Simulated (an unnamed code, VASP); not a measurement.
**Two plane-wave programs on Te2Pt**

POSCAR

```
Te2Pt
1.0
    4.0381735142      0.0000000000      0.0000000000
   -2.0190867571      3.4971608482      0.0000000000
    0.0000000000      0.0000000000      5.3109405872
Te Pt
2 1
Direct
    0.3333333333      0.6666666667      0.2568471026
    0.6666666667      0.3333333333      0.7431528974
    0.0000000000      0.0000000000      0.0000000000
```

File INCAR.step1:

```
SYSTEM = Te2Pt
PREC = Accurate
ENCUT = 400
EDIFF = 1E-5
ISMEAR = -1
SIGMA = 0.02
LREAL = .False.
LASPH = .True.
NELM = 120
ALGO = Normal
ISIF = 2
LWAVE = .True.
NBANDS = 18
GGA = PE
GGA_COMPAT = .False.
```

The input INCAR.step2:

```
SYSTEM = Te2Pt
PREC = Accurate
ENCUT = 400
EDIFF = 1E-6
ISMEAR = -1
SIGMA = 0.02
LREAL = .False.
LASPH = .True.
NELM = 120
ALGO = Normal
ISIF = 2
LWAVE = .False.
LCHARG = .True.
GGA = PE
LHFCALC = .True.
AEXX = 0.4
HFSCREEN = 0.3
PRECFOCK = Normal
LELF = .True.
LVHAR = .True.
NBANDS = 18
ISTART = 1
GGA_COMPAT = .False.
```

Contents of KPOINTS:

```
regular mesh
0
Gamma
  6 6 2
  0 0 0
```

Input for the unnamed code:

```yaml
crystal:
  lattice:
    - [4.0381735142, 0.0, 0.0]
    - [-2.0190867571, 3.4971608482, 0.0]
    - [0.0, 0.0, 5.3109405872]
  atoms:
    - { symbol: Te, position: [0.3333333333, 0.6666666667, 0.2568471026] }
    - { symbol: Te, position: [0.6666666667, 0.3333333333, 0.7431528974] }
    - { symbol: Pt, position: [0.0, 0.0, 0.0] }
kpoints:
  mp_grid: { grid: [6, 6, 2] }
hamiltonian:
  xc: { exchange: pbe, correlation: pbe, exx: { coeff: 0.4, omega: 0.3 } }
scf:
  occupations: { method: fermi_dirac, width: 0.02 }
  n_extra_bands: 4
output:
  forces: true
  stress: true
  eigenvalues: true
```

Alike in both runs: task single point; functional PBE-based screened hybrid with a share of 0.4 of exact exchange and HFSCREEN = 0.3; k mesh 6 × 6 × 2; occupations fermi-dirac, width 0.02 eV; no spin polarisation.

|  | VASP | unnamed code |
| --- | --- | --- |
| version | VASP 6.6.1 | unnamed code |
| potentials or method | VASP PAW PBE potentials, release 64 (Te, Pt) | plane waves |
| plane-wave cutoff (eV) | 400 | 420 |
| valence electrons in the cell | 22 | 50 |

The unnamed code gave:

```
pressure (GPa)                                                : -1.8
traceless stress, the component that is largest in VASP (GPa) : 0.35
rms of the force components (eV/Å)                            : 0.221
```

Q: Which values does VASP return?

A: Pressure (GPa): -2.6; traceless stress, the component that is largest in VASP (GPa): 0.43; rms of the force components (eV/Å): 0.228.

VASP's potentials were made for PBE, not for PBE-based screened hybrid. Atom by atom the forces differ by 0.007 eV/Å (rms over components). With one functional, cell and mesh, what is left measures potentials, basis and numerics. VASP's potentials hold 22 valence electrons a cell and the unnamed code's 50, so a difference there can come from the potentials and not from the codes. The unnamed code's warnings: filled band counts differ across k points, stress exchange threshold loose, stress scf threshold loose.

The k mesh is coarse, so the values compare programs but aren't converged. Spin-orbit coupling is off throughout.

Run times:

- unnamed code: 11 s of wall time on 4 threads (processor not recorded), started by `dft run input.yaml --threads 4 --pin off --max-ram 3686MiB --backend cpu --events-out ev --progress --plain --runs-dir out`.

Each time is that of a single run on a host shared with other jobs, which can slow it. A run may also have computed things that aren't shown. The unnamed code was a development build.
